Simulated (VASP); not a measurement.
Here is a VASP 6.6.1 calculation.

File INCAR:

```
ALGO     = Normal         # electronic algorithm
EDIFF    = 1E-6           # SCF threshold, eV
ENCUT    = 520            # plane-wave cutoff, eV
GGA      = PE             # functional
ISIF     = 2              # what is computed and relaxed
ISMEAR   = 0              # smearing method
LASPH    = T              # aspherical terms in the spheres
LCHARG   = F              # write CHGCAR
LREAL    = F              # projectors in reciprocal space
LWAVE    = F              # write WAVECAR
NBANDS   = 42             # bands
NELM     = 80             # most SCF steps
PREC     = Accurate       # precision mode
SIGMA    = 0.1            # smearing width, eV
```

Contents of KPOINTS:

```
k-points
0
Gamma
  4 4 4
```

File POSCAR:

```
Tl2I
1.0
    8.8176867846      0.0000000000      0.0000000000
    0.0000000000      8.8176867846      0.0000000000
    0.0000000000      0.0000000000      3.8714840591
Tl I
4 2
Direct
    0.2731757824      0.2731757824      0.0000000000
    0.2268242176      0.7731757824      0.5000000000
    0.7268242176      0.7268242176      0.0000000000
    0.7731757824      0.2268242176      0.5000000000
    0.0000000000      0.0000000000      0.0000000000
    0.5000000000      0.5000000000      0.5000000000
```

Potentials or basis: VASP PAW PBE potentials, release 64 (Tl_d, I).

Launch:

```console
$ cat potpaw_PBE.64/Tl_d/POTCAR potpaw_PBE.64/I/POTCAR > POTCAR
$ mpirun -np 1 vasp_std > vasp.out
```

Problem. What does it give for the pressure?

Solution. 0.2 GPa.

Problem. What does it give for the band gap on the k mesh?

Solution. Zero (bands 33 and 34 overlap by 1.22 eV).

Problem. Estimate the largest force.

Solution. 0.027 eV/Å.

Forces on the atoms (eV/Å):
```
Tl   0.019  0.019  0.000
Tl  -0.019  0.019  0.000
Tl  -0.019 -0.019  0.000
Tl   0.019 -0.019  0.000
I    0.000  0.000  0.000
I    0.000  0.000  0.000
```

Caveat: the k points lie up to 0.41 Å⁻¹ apart, too coarse for converged energies and pressures of a metal; spin-orbit coupling is left out, which moves the levels of the heavy elements.

The PBE single point behind this (6 atoms in its input) needed 5.2 min (wall time) on one MPI rank of AMD EPYC 7R13 (Zen 3). The host was shared with other jobs, which can slow a run.
